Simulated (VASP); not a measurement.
# Si4BW (P4/mmm) in VASP: a series of runs

Si4BW is run at these levels: PBE; tasks: relaxation of cell and atoms, single point.

Program: VASP 6.6.1. These are calculated values, not measurements. Logs are shortened: lines on timing, memory, paths and dates and some standing lists are left out, and cuts for length are marked.

## 1. The cell of the first run

It takes space group P4/mmm (No. 123, tetragonal). Conventional cell: a = 3.827 Å, b = 3.827 Å, c = 5.757 Å, α = 90.00°, β = 90.00°, γ = 90.00°. Si (site symmetry m2m) has 1 B at 1.48 Å and 2 Si at 1.73 Å within 2.0 Å. B (site symmetry 4/mmm) has 4 Si at 1.48 Å within 2.0 Å. Within 4.3 Å of W (site symmetry 4/mmm) lie 24 Si at 3.13 to 4.22 Å and 4 W at 3.83 Å and 8 B at 3.95 Å.

The cell was generated, and may not be a known phase.

## 2. Relaxation of cell and atoms, PBE

INCAR

```
PREC = Accurate ; ENCUT = 600
EDIFF = 1E-6 ; ISMEAR = 0
SIGMA = 0.1 ; LREAL = False
LASPH = True ; NELM = 100
ALGO = Normal ; ISIF = 3
LWAVE = False ; LCHARG = False
GGA = PE ; IBRION = 2
NSW = 90 ; EDIFFG = -0.04
```

KPOINTS

```
regular mesh
0
Gamma
  4 4 4
```

POSCAR

```
Si4BW
1.0
    3.8268675500      0.0000000000      0.0000000000
    0.0000000000      3.8268675500      0.0000000000
    0.0000000000      0.0000000000      5.7571743500
Si B W
4 1 1
Direct
    0.2264615300      0.2264615300      0.0000000000
    0.7735384700      0.7735384700      0.0000000000
    0.7735384700      0.2264615300      0.0000000000
    0.2264615300      0.7735384700      0.0000000000
    0.5000000000      0.5000000000      0.0000000000
    0.0000000000      0.0000000000      0.5000000000
```

Potentials or basis: VASP PAW PBE potentials, release 64 (Si, B, W_sv).

The run is started by

```sh
> cat potpaw_PBE.64/Si/POTCAR potpaw_PBE.64/B/POTCAR potpaw_PBE.64/W_sv/POTCAR > POTCAR
> mpirun -np 1 vasp_std > vasp.out
```

OUTCAR:

```text
PREC = Accurate
   ENCUT = 600
   EDIFF = 1E-6
   ISMEAR = 0
   LREAL = False
   LASPH = True
   NELM = 100
   ISIF = 3
   GGA = PE
   IBRION = 2
   NSW = 90
   EDIFFG = -0.04

 ion  position               nearest neighbor table
   1  0.226  0.226  0.000-   5 1.48   4 1.73   3 1.73   4 2.09   3 2.09   2 2.45   2 2.72   2 2.72
                             2 2.96   6 3.13   6 3.13
   2  0.774  0.774  0.000-   5 1.48   4 1.73   3 1.73   3 2.09   4 2.09   1 2.45   1 2.72   1 2.72
                             1 2.96   6 3.13   6 3.13
   3  0.774  0.226  0.000-   5 1.48   2 1.73   1 1.73   2 2.09   1 2.09   4 2.45   4 2.72   4 2.72
                             4 2.96   6 3.13   6 3.13
   4  0.226  0.774  0.000-   5 1.48   2 1.73   1 1.73   2 2.09   1 2.09   3 2.45   3 2.72   3 2.72
                             3 2.96   6 3.13   6 3.13
   5  0.500  0.500  0.000-   1 1.48   2 1.48   3 1.48   4 1.48
   6  0.000  0.000  0.500-   1 3.13   2 3.13   3 3.13   4 3.13   1 3.13   2 3.13   3 3.13   4 3.13

  LATTYP: Found a simple tetragonal cell.
 ALAT       =     3.8268675500
 C/A-ratio  =     1.5044090956

  Lattice vectors:

 A1 = (   3.8268675500,   0.0000000000,   0.0000000000)
 A2 = (   0.0000000000,   3.8268675500,   0.0000000000)
 A3 = (   0.0000000000,   0.0000000000,   5.7571743500)

Analysis of symmetry for initial positions (statically):
=====================================================================
 Subroutine PRICEL returns:
 Original cell was already a primitive cell.

 Routine SETGRP: Setting up the symmetry group for a
 simple tetragonal supercell.

 Subroutine GETGRP returns: Found 16 space group operations
 (whereof 16 operations were pure point group operations)
 out of a pool of 16 trial point group operations.

The static configuration has the point symmetry D_4h.

Analysis of symmetry for dynamics (positions and initial velocities):
=====================================================================
 Subroutine PRICEL returns:
 Original cell was already a primitive cell.

 Routine SETGRP: Setting up the symmetry group for a
 simple tetragonal supercell.

 Subroutine GETGRP returns: Found 16 space group operations
 (whereof 16 operations were pure point group operations)
 out of a pool of 16 trial point group operations.

The dynamic configuration has the point symmetry D_4h.

 Subroutine INISYM returns: Found 16 space group operations
[... 108 lines left out ...]
   PSTRESS=    0.0 pullay stress
   NELECT =      33.0000    total number of electrons
   NUPDOWN=      -1.0000    fix difference up-down
   EMIN   =  10.00;   EMAX   =-10.00  energy-range for DOS
   EFERMI =   0.00;   METHOD = LEGACY
   ISMEAR =     0;   SIGMA  =   0.10  broadening in eV -4-tet -1-fermi 0-gaus
   EFERMI_NEDOS =   21; number of points for ismear=-14 and -15
   IALGO  =     38    algorithm
   IMIX   =      4    mixing-type and parameters
     AMIX     =   0.40;   BMIX     =  1.00
     AMIX_MAG =   1.60;   BMIX_MAG =  1.00
  volume/ion in A,a.u.               =      14.05        94.83
  Fermi-wavevector in a.u.,A,eV,Ry     =   1.197514  2.262974 19.511307  1.434041
  Thomas-Fermi vector in A             =   2.333427
   LORBIT       =      0    0 simple, 1 ext, 2 COOP (PROOUT), +10 PAW based schemes
   GGA     = PE    functional components
   LHFCALC =     F    Hartree Fock is set to
   AEXX    =    0.0000 exact exchange contribution
   IVDW    =     0    specifies the selected vdW correction
   LEPSILON=     F    determine dielectric tensor
   LRPA    =     F    only Hartree local field effects (RPA)
 conjugate gradient relaxation of ions
 non-spin polarized calculation
 Gauss-broadening in eV      SIGMA  =   0.10
  energy-cutoff  :      600.00
  volume of cell :       84.31
 maximum number of plane-waves:      2837
 NGX is ok and might be reduce to    32

--------------------------------------- Ionic step        1  -------------------------------------------

 number of electron      32.9999997 magnetization

 Free energy of the ion-electron system (eV)
  ---------------------------------------------------
  ext. energy  EPLUGINS =         0.00000000
  ---------------------------------------------------
  free energy    TOTEN  =        -2.02537165 eV

  energy without entropy =       -2.00251046  energy(sigma->0) =       -2.01394105

------------------------ aborting loop because EDIFF is reached ----------------------------------------

  FORCE on cell =-STRESS in cart. coord.  units (eV):
  Direction    XX          YY          ZZ          XY          YZ          ZX
  --------------------------------------------------------------------------------------
  -------------------------------------------------------------------------------------
  Total      129.0544720    129.0544720    -13.5860827      0.0000000     -0.0000000     -0.0000000
  in kB     2452.3779148   2452.3779148   -258.1716747      0.0000000     -0.0000000     -0.0000000
  external PRESSURE =    1548.8613850 kB  Pullay stress =       0.0000000 kB
[... 449 lines left out ...]
     19      -0.2897      0.00301
     20      -0.1124      0.00000

------------------------ aborting loop EDIFF was not reached (unconverged)  ----------------------------

  FORCE on cell =-STRESS in cart. coord.  units (eV):
  Direction    XX          YY          ZZ          XY          YZ          ZX
  --------------------------------------------------------------------------------------
  -------------------------------------------------------------------------------------
  Total      -35.4726032    -35.4726032    -10.8342739      0.0000000      0.0000000      0.0000000
  in kB     -182.2570960   -182.2570960    -55.6661514      0.0000000      0.0000000      0.0000000
  external PRESSURE =    -140.0601144 kB  Pullay stress =       0.0000000 kB
[... 1327 lines left out ...]
     19      13.6700      0.00000
     20      13.8875      0.00000

[... ionic steps 4 to 22 ...]

--------------------------------------- Ionic step       23  -------------------------------------------

 number of electron      33.0000015 magnetization

------------------------ aborting loop because EDIFF is reached ----------------------------------------
[... 75 lines left out ...]
--------------------------------------- Ionic step       25  -------------------------------------------

 number of electron      33.0000011 magnetization

 Free energy of the ion-electron system (eV)
  ---------------------------------------------------
  ext. energy  EPLUGINS =         0.00000000
  ---------------------------------------------------
  free energy    TOTEN  =       -38.54175023 eV

  energy without entropy =      -38.53857258  energy(sigma->0) =      -38.54016141

 E-fermi :   8.2532     XC(G=0): -10.9187

 val. band max:        8.2454651794   @ k =   0.0000   0.0000   0.0000
 cond. band min:       8.4720455193   @ k =   0.5000   0.2500   0.5000
 fundamental gap:      0.2265803399
 Fermi energy:         8.2532085895
[... 445 lines left out ...]
  FREE ENERGIE OF THE ION-ELECTRON SYSTEM (eV)
  ---------------------------------------------------
  free  energy   TOTEN  =       -38.5417502293 eV

  energy  without entropy=      -38.5385725812  energy(sigma->0) =      -38.54016141

 reached required accuracy - stopping structural energy minimisation
```

It took 13 min on 1 thread of Intel Xeon Platinum 8488C (Sapphire Rapids), shared host; peak memory 0.24 GiB.

Results:

```yaml
Free_energy: -38.5418 eV
Relaxed_volume: 15.35 Å³/atom
Relaxed_cell: a = 5.798 Å, b = 5.798 Å, c = 2.740 Å, α = 90.00°, β = 90.00°, γ = 90.00°
Space_group_after_relaxing_to_0.1_Å: P4/mmm (No. 123)
Pressure_after_relaxing: 0.0 GPa
Largest_force_after_relaxing: 0.036 eV/Å
Band_gap_on_the_k_mesh: zero (an odd number of electrons rules out a gap without spin polarisation)
```

Forces on the atoms (eV/Å):
```
Si  -0.025 -0.025  0.000
Si   0.025  0.025  0.000
Si   0.025 -0.025  0.000
Si  -0.025  0.025  0.000
B    0.000  0.000  0.000
W    0.000  0.000  0.000
```

Final structure:
```cif
data_structure
_symmetry_space_group_name_H-M 'P 1'
_symmetry_Int_Tables_number 1
_cell_length_a 5.7975
_cell_length_b 5.7975
_cell_length_c 2.7400
_cell_angle_alpha 90.000
_cell_angle_beta 90.000
_cell_angle_gamma 90.000
_cell_volume 92.09
loop_
_atom_site_label
_atom_site_type_symbol
_atom_site_fract_x
_atom_site_fract_y
_atom_site_fract_z
_atom_site_occupancy
Si1 Si 0.26329 0.26329 0.00000 1
Si2 Si 0.73671 0.73671 0.00000 1
Si3 Si 0.73671 0.26329 0.00000 1
Si4 Si 0.26329 0.73671 0.00000 1
B1 B 0.50000 0.50000 0.00000 1
W1 W 0.00000 0.00000 0.50000 1
```

Caveat: the k points lie up to 0.57 Å⁻¹ apart in the final cell, too coarse for converged energies and pressures of a metal; a cell axis changed by over 15 % at a fixed basis, so the end point is rough; spin-orbit coupling is left out, which moves the levels of the heavy elements; an odd number of electrons without spin polarisation forces a metal; a magnetic or distorted state may lie lower.

## 3. Single point, PBE

This run uses another cell than the first one, of 15.75 Å³/atom.

INCAR

```
  PREC = Accurate
  ENCUT = 520
  EDIFF = 1E-6
  ISMEAR = 0
  SIGMA = 0.1
  LREAL = F
  LASPH = T
  NELM = 100
  ALGO = Normal
  ISIF = 2
  LWAVE = F
  LCHARG = F
  GGA = PE
  NBANDS = 26
```

KPOINTS

```
Automatic mesh
0
Gamma
  8 8 12
```

POSCAR

```
Si4BW
1.0
    5.5715556863      0.0000000000      0.0000000000
    0.0000000000      5.5715556863      0.0000000000
    0.0000000000      0.0000000000      3.0446155385
Si B W
4 1 1
Direct
    0.2517331545      0.2517331545      0.0000000000
    0.7482668455      0.7482668455      0.0000000000
    0.7482668455      0.2517331545      0.0000000000
    0.2517331545      0.7482668455      0.0000000000
    0.5000000000      0.5000000000      0.0000000000
    0.0000000000      0.0000000000      0.5000000000
```

Potentials or basis: VASP PAW PBE potentials, release 64 (Si, B, W_sv).

The run is started by

```sh
> cat potpaw_PBE.64/Si/POTCAR potpaw_PBE.64/B/POTCAR potpaw_PBE.64/W_sv/POTCAR > POTCAR
> mpirun -np 1 vasp_std > vasp.out
```

It took 2.2 min on 1 thread of Intel Xeon Platinum 8488C (Sapphire Rapids), shared host; peak memory 0.36 GiB.

Results (log left out):

* Free energy: -38.3975 eV
* Pressure: 0.0 GPa
* Largest force: 0.031 eV/Å
* Band gap on the k mesh: zero (an odd number of electrons rules out a gap without spin polarisation)

Forces on the atoms (eV/Å):
```
Si   0.022  0.022  0.000
Si  -0.022 -0.022  0.000
Si  -0.022  0.022  0.000
Si   0.022 -0.022  0.000
B    0.000  0.000  0.000
W    0.000  0.000  0.000
```

Stress tensor (GPa, compression positive):
```
-0.02  0.00  0.00
 0.00 -0.02  0.00
 0.00  0.00  0.12
```

Levels at points of the mesh, in eV from the Fermi level:
| k point | band 14 | band 15 | band 16 | band 17 | band 18 | band 19 |
| --- | --- | --- | --- | --- | --- | --- |
| (0.00, 0.00, 0.00) | -0.44 | -0.44 | 0.82 | 0.92 | 1.88 | 2.02 |
| (0.50, 0.00, 0.00) | -1.68 | -0.69 | -0.40 | 1.52 | 1.60 | 2.50 |
| (0.50, 0.50, 0.00) | -0.55 | -0.52 | -0.52 | 0.66 | 0.66 | 1.17 |
| (0.00, 0.00, 0.50) | -2.36 | -2.36 | -1.92 | -1.76 | -1.16 | 2.24 |
| (0.50, 0.00, 0.50) | -1.34 | -0.78 | -0.68 | -0.55 | 0.26 | 1.49 |
| (0.50, 0.50, 0.50) | -3.17 | -1.27 | -0.30 | 0.03 | 0.94 | 0.97 |

Caveat: spin-orbit coupling is left out, which moves the levels of the heavy elements; an odd number of electrons without spin polarisation forces a metal; a magnetic or distorted state may lie lower.

## 4. Relaxation of cell and atoms, PBE

This run uses another cell than the first one, of 15.89 Å³/atom.

INCAR

```
PREC = Accurate ; ENCUT = 600
EDIFF = 1E-6 ; ISMEAR = 0
SIGMA = 0.1 ; LREAL = False
LASPH = True ; NELM = 80
ALGO = Normal ; ISIF = 3
LWAVE = False ; LCHARG = False
GGA = PE ; IBRION = 2
NSW = 90 ; EDIFFG = -0.04
```

KPOINTS

```
Automatic mesh
0
Gamma
  4 4 6
```

POSCAR

```
Si4BW
1.0
    5.5465750546      0.0000000000      0.0000000000
    0.0000000000      5.5465750546      0.0000000000
    0.0000000000      0.0000000000      3.0981210812
Si B W
4 1 1
Direct
    0.2494885111      0.2494885111      0.0000000000
    0.7505114889      0.7505114889      0.0000000000
    0.7505114889      0.2494885111      0.0000000000
    0.2494885111      0.7505114889      0.0000000000
    0.5000000000      0.5000000000      0.0000000000
    0.0000000000      0.0000000000      0.5000000000
```

Potentials or basis: VASP PAW PBE potentials, release 64 (Si, B, W_sv).

The run is started by

```sh
> cat potpaw_PBE.64/Si/POTCAR potpaw_PBE.64/B/POTCAR potpaw_PBE.64/W_sv/POTCAR > POTCAR
> mpirun -np 1 vasp_std > vasp.out
```

OUTCAR:

```text
PREC = Accurate
   ENCUT = 600
   EDIFF = 1E-6
   ISMEAR = 0
   LREAL = False
   LASPH = True
   NELM = 80
   ISIF = 3
   GGA = PE
   IBRION = 2
   NSW = 90
   EDIFFG = -0.04

 ion  position               nearest neighbor table
   1  0.249  0.249  0.000-   5 1.97   6 2.50   6 2.50   4 2.77   3 2.77   4 2.78   3 2.78
   2  0.751  0.751  0.000-   5 1.97   6 2.50   6 2.50   4 2.77   3 2.77   3 2.78   4 2.78
   3  0.751  0.249  0.000-   5 1.97   6 2.50   6 2.50   2 2.77   1 2.77   2 2.78   1 2.78
   4  0.249  0.751  0.000-   5 1.97   6 2.50   6 2.50   2 2.77   1 2.77   2 2.78   1 2.78
   5  0.500  0.500  0.000-   1 1.97   2 1.97   3 1.97   4 1.97
   6  0.000  0.000  0.500-   1 2.50   2 2.50   3 2.50   4 2.50   1 2.50   2 2.50   3 2.50   4 2.50

  LATTYP: Found a simple tetragonal cell.
 ALAT       =     5.5465750546
 C/A-ratio  =     0.5585647090
[... 197 lines left out ...]
  -------------------------------------------------------------------------------------
  Total       -0.3971897     -0.3971897      0.3758755      0.0000000      0.0000000      0.0000000
  in kB       -6.6766766     -6.6766766      6.3183895      0.0000000      0.0000000      0.0000000
  external PRESSURE =      -2.3449879 kB  Pullay stress =       0.0000000 kB
[... 67 lines left out ...]
--------------------------------------- Ionic step        3  -------------------------------------------

 number of electron      33.0000000 magnetization

 Free energy of the ion-electron system (eV)
  ---------------------------------------------------
  ext. energy  EPLUGINS =         0.00000000
  ---------------------------------------------------
  free energy    TOTEN  =       -38.34496867 eV

  energy without entropy =      -38.31958976  energy(sigma->0) =      -38.33227922

 E-fermi :   7.5986     XC(G=0): -10.7442

 val. band max:        7.5962447960   @ k =   0.2500   0.2500   0.5000
 cond. band min:       7.6139173970   @ k =   0.2500   0.2500   0.1667
 fundamental gap:      0.0176726010
 Fermi energy:         7.5986380941

 k-point     1 :       0.0000    0.0000    0.0000
  band No.  band energies     occupation
      1     -65.6574      2.00000
      2     -30.0037      2.00000
      3     -30.0037      2.00000
      4     -29.9454      2.00000
      5      -5.2647      2.00000
      6      -1.3443      2.00000
[... 574 lines left out ...]
  FREE ENERGIE OF THE ION-ELECTRON SYSTEM (eV)
  ---------------------------------------------------
  free  energy   TOTEN  =       -38.3449686696 eV

  energy  without entropy=      -38.3195897631  energy(sigma->0) =      -38.33227922

 reached required accuracy - stopping structural energy minimisation
```

CONTCAR:

```text
Si4BW
   1.00000000000000
     5.5317696962040754    0.0000000000000000    0.0000000000000000
     0.0000000000000000    5.5317696962040754    0.0000000000000000
     0.0000000000000000    0.0000000000000000    3.1059470565381941
  Si              B               W
     4     1     1
Direct
     0.2506391870096907    0.2506391870096907    0.0000000000000000
     0.7493608129903092    0.7493608129903092    0.0000000000000000
     0.7493608129903092    0.2506391870096907    0.0000000000000000
     0.2506391870096907    0.7493608129903092    0.0000000000000000
     0.5000000000000000    0.5000000000000000    0.0000000000000000
     0.0000000000000000    0.0000000000000000    0.5000000000000000

  0.00000000E+00  0.00000000E+00  0.00000000E+00
  0.00000000E+00  0.00000000E+00  0.00000000E+00
  0.00000000E+00  0.00000000E+00  0.00000000E+00
  0.00000000E+00  0.00000000E+00  0.00000000E+00
  0.00000000E+00  0.00000000E+00  0.00000000E+00
  0.00000000E+00  0.00000000E+00  0.00000000E+00
```

Wall time 72 s (1 thread of Intel Xeon Platinum 8488C (Sapphire Rapids), shared host); peak memory 0.28 GiB.

Results:

- Free energy: -38.3450 eV
- Relaxed volume: 15.84 Å³/atom
- Relaxed cell: a = 5.532 Å, b = 5.532 Å, c = 3.106 Å, α = 90.00°, β = 90.00°, γ = 90.00°
- Space group after relaxing (to 0.1 Å): P4/mmm (No. 123)
- Energy gained by relaxing: 0.9 meV/atom
- Ionic steps: 3
- Pressure after relaxing: -0.1 GPa
- Band gap on the k mesh: zero (an odd number of electrons rules out a gap without spin polarisation)

Forces on the atoms (eV/Å):
```
Si   0.002  0.002  0.000
Si  -0.002 -0.002  0.000
Si  -0.002  0.002  0.000
Si   0.002 -0.002  0.000
B    0.000  0.000  0.000
W    0.000  0.000  0.000
```

Step by step:
```csv
step,energy change (eV),largest force (eV/Å),pressure (GPa),volume (Å³)
1,0.0000,0.2240,-0.23,95.31
2,-0.0055,0.0449,-0.04,94.99
3,-0.0057,0.0028,-0.11,95.04
```

Final structure:
```cif
data_structure
_symmetry_space_group_name_H-M 'P 1'
_symmetry_Int_Tables_number 1
_cell_length_a 5.5318
_cell_length_b 5.5318
_cell_length_c 3.1059
_cell_angle_alpha 90.000
_cell_angle_beta 90.000
_cell_angle_gamma 90.000
_cell_volume 95.04
loop_
_atom_site_label
_atom_site_type_symbol
_atom_site_fract_x
_atom_site_fract_y
_atom_site_fract_z
_atom_site_occupancy
Si1 Si 0.25064 0.25064 0.00000 1
Si2 Si 0.74936 0.74936 0.00000 1
Si3 Si 0.74936 0.25064 0.00000 1
Si4 Si 0.25064 0.74936 0.00000 1
B1 B 0.50000 0.50000 0.00000 1
W1 W 0.00000 0.00000 0.50000 1
```

Levels at points of the mesh, in eV from the Fermi level:
| k point | band 12 | band 13 | band 14 | band 15 | band 16 | band 17 | band 18 | band 19 | band 20 |
| --- | --- | --- | --- | --- | --- | --- | --- | --- | --- |
| (0.00, 0.00, 0.00) | -4.12 | -3.22 | -0.69 | -0.69 | 0.52 | 1.03 | 2.08 | 2.12 | 3.42 |
| (0.50, 0.00, 0.00) | -2.89 | -2.12 | -1.48 | -0.97 | -0.65 | 1.41 | 1.71 | 2.57 | 3.17 |
| (0.50, 0.50, 0.00) | -3.29 | -2.87 | -0.78 | -0.78 | -0.35 | 0.88 | 0.88 | 0.93 | 2.66 |
| (0.00, 0.00, 0.50) | -3.54 | -2.89 | -2.18 | -2.18 | -1.75 | -1.71 | -1.14 | 2.12 | 3.74 |
| (0.50, 0.00, 0.50) | -4.40 | -3.42 | -1.17 | -0.79 | -0.65 | -0.63 | 0.42 | 1.58 | 1.69 |
| (0.50, 0.50, 0.50) | -4.43 | -3.04 | -3.04 | -1.11 | -0.27 | 0.13 | 0.90 | 0.98 | 1.63 |

Caveat: spin-orbit coupling is left out, which moves the levels of the heavy elements; an odd number of electrons without spin polarisation forces a metal; a magnetic or distorted state may lie lower.

## 5. Overview

```csv
task,cell,k mesh,cutoff (eV),gap on the mesh (eV),pressure (GPa),relaxed volume (Å³/atom),largest force (eV/Å)
relaxation of cell and atoms,"relaxed from a = 3.827, b = 3.827, c = 5.757 Å, 6 atoms, atomic positions A",4 × 4 × 4,600,none,0.0,15.35,0.04
single point,"a = 5.572, b = 5.572, c = 3.045 Å, 6 atoms, atomic positions B",8 × 8 × 12,520,none,0.0,-,0.03
relaxation of cell and atoms,"relaxed from a = 5.547, b = 5.547, c = 3.098 Å, 6 atoms, atomic positions C",4 × 4 × 6,600,none,-0.1,15.84,-
```

Alike in all rows: level PBE; potentials or basis VASP PAW PBE potentials, release 64 (Si, B, W_sv); no spin polarisation; smearing gaussian 0.1 eV.

Caveats: some runs use coarse meshes; spin-orbit coupling is left out, which moves the levels of the heavy elements; an odd number of electrons without spin polarisation forces a metal; a magnetic or distorted state may lie lower; a cell axis changed by over 15 % at a fixed basis, so the end point is rough (at least some runs).

Total energies depend on the potentials used, so only differences within one code and one set of settings carry meaning.

The gap in the log of VASP goes by the Fermi energy; the results here count the filled bands.